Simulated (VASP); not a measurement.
# HfS2: single point with PBE+D3(BJ)

The system is HfS2, a slab with vacuum.

```
CELL_PARAMETERS angstrom
3.61800 0.00000 0.00000
-1.80900 3.13328 0.00000
0.00000 0.00000 31.82470
ATOMIC_POSITIONS crystal
S 0.66667 0.33333 0.45546
S 0.33333 0.66667 0.54454
Hf 0.00000 0.00000 0.50000
```

* Program: VASP 6.6.1
* Task: single point
* Functional: PBE
* Dispersion: D3(BJ)
* Potentials or basis: VASP PAW PBE potentials, release 64 (S, Hf_pv)
* Cutoff: 400 eV
* k mesh: 9 × 9 × 1
* Occupations: gaussian, width 0.02 eV
* Spin: no spin polarisation

```yaml
Largest_force: 0.406 eV/Å
Band_gap_on_the_k_mesh: 1.36 eV (least direct gap 2.08 eV)
Dispersion_energy_per_atom: -0.230 eV
```

Forces in eV/Å, atoms in the order of the input:
```
S    0.000  0.000 -0.406
S    0.000  0.000  0.406
Hf   0.000  0.000  0.000
```

Levels at points of the mesh, in eV from the valence-band top:
```
           k point  band 9  band 10  band 11  band 12  band 13  band 14
(0.00, 0.00, 0.00)   -0.86     0.00     0.00     2.08     2.08     2.92
```

It took 2.9 min on 1 thread of Intel(R) Xeon(R) Processor (Emerald Rapids), with other jobs on the host, peak memory 0.33 GiB.

Caveat: spin-orbit coupling is left out, which moves the levels of the heavy elements.
